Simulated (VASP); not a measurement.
Set up this calculation in VASP 6.6.1, as the native input.

```yaml
Task: single point
Functional: revPBE
Dispersion: D4
Potentials_or_basis: VASP PAW PBE potentials, release 64 (Cd, O)
Cutoff: 600 eV
k_mesh: 10 × 10 × 10
Occupations: fermi-dirac, width 0.05 eV
Spin: no spin polarisation
Dipole_correction: no
Further_INCAR_settings: ALGO = Normal; EDIFF = 1e-06; NBANDS = 16
```

The structure of CdO lies in POSCAR:

```
CdO
1.0
    0.0000000000      2.3650600561      2.3650600561
    2.3650600561      0.0000000000      2.3650600561
    2.3650600561      2.3650600561      0.0000000000
Cd O
1 1
Direct
    0.0000000000      0.0000000000      0.0000000000
    0.5000000000      0.5000000000      0.5000000000
```

These files were run (other wordings do the same):

INCAR

```
SYSTEM = CdO
ALGO = Normal ; EDIFF = 1E-6
ENCUT = 600 ; GGA = RE
GGA_COMPAT = .FALSE. ; ISIF = 2
ISMEAR = -1 ; IVDW = 13
LASPH = .TRUE. ; LCHARG = .TRUE.
LELF = .TRUE. ; LREAL = .FALSE.
LVHAR = .TRUE. ; LWAVE = .FALSE.
NBANDS = 16 ; NELM = 120
PREC = Accurate ; SIGMA = 0.05
```

KPOINTS

```
k-points
0
G
  10 10 10
  0 0 0
```

Potentials or basis: VASP PAW PBE potentials, release 64 (Cd, O).

Command:

```console
$ cat potpaw_PBE.64/Cd/POTCAR potpaw_PBE.64/O/POTCAR > POTCAR
$ mpirun -np 1 vasp_std > vasp.out
```

It gave:

```yaml
Pressure: 1.1 GPa
Band_gap_on_the_k_mesh: zero (bands 9 and 10 overlap by 0.41 eV)
Dispersion_energy_per_atom: -0.579 eV
```

Caveat: semilocal functionals underestimate gaps, so a narrow gap can read as zero; the PAW data sets were made with another functional, which shifts forces and pressure a little.

Run time: 22 s on 1 thread of AMD EPYC 9R14 (Zen 4), with other jobs on the host, peak memory 0.14 GiB.
